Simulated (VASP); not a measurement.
Wanted: the native input for a VASP 6.6.1 run.

```yaml
Task: single point
Functional: PBE
Potentials_or_basis: VASP PAW PBE potentials, release 64 (Si, Cl)
Cutoff: 500 eV
k_mesh: 4 × 4 × 4
Occupations: gaussian, width 0.2 eV
Spin: no spin polarisation
Dipole_correction: no
Further_INCAR_settings: ALGO = Normal; EDIFF = 1e-06; NBANDS = 28
```

The structure of SiCl5 lies in POSCAR:

```
SiCl5
1.0
   -4.4649386726      4.4649386726      2.4473587334
    4.4649386726     -4.4649386726      2.4473587334
    4.4649386726      4.4649386726     -2.4473587334
Si Cl
1 5
Direct
    0.0000000000      0.0000000000      0.0000000000
    0.0699826648      0.7710903990      0.8410730638
    0.2289096010      0.0699826648      0.2988922657
    0.7710903990      0.9300173352      0.7011077343
    0.9300173352      0.2289096010      0.1589269362
    0.5000000000      0.5000000000      0.0000000000
```

These files were run (other wordings do the same):

INCAR

```
PREC = Accurate
ENCUT = 500
EDIFF = 1E-6
ISMEAR = 0
SIGMA = 0.2
LREAL = F
LASPH = T
NELM = 120
ALGO = Normal
ISIF = 2
LWAVE = F
LCHARG = F
GGA = PE
NBANDS = 28
GGA_COMPAT = F
```

KPOINTS

```
regular mesh
0
Gamma
  4 4 4
```

Potentials or basis: VASP PAW PBE potentials, release 64 (Si, Cl).

The run is started by

```bash
$ cat potpaw_PBE.64/Si/POTCAR potpaw_PBE.64/Cl/POTCAR > POTCAR
$ mpirun -np 1 vasp_std > vasp.out
```

It gave:

```yaml
Pressure: -0.1 GPa
Largest_force: 0.039 eV/Å
Band_gap_on_the_k_mesh: zero (an odd number of electrons rules out a gap without spin polarisation)
```

Caveat: the k points lie up to 0.37 Å⁻¹ apart, too coarse for converged energies and pressures of a metal; an odd number of electrons without spin polarisation forces a metal; a magnetic or distorted state may lie lower.

Wall time 2.2 min on 1 thread of Intel(R) Xeon(R) Processor (Emerald Rapids), on a shared host, peak memory 0.35 GiB.
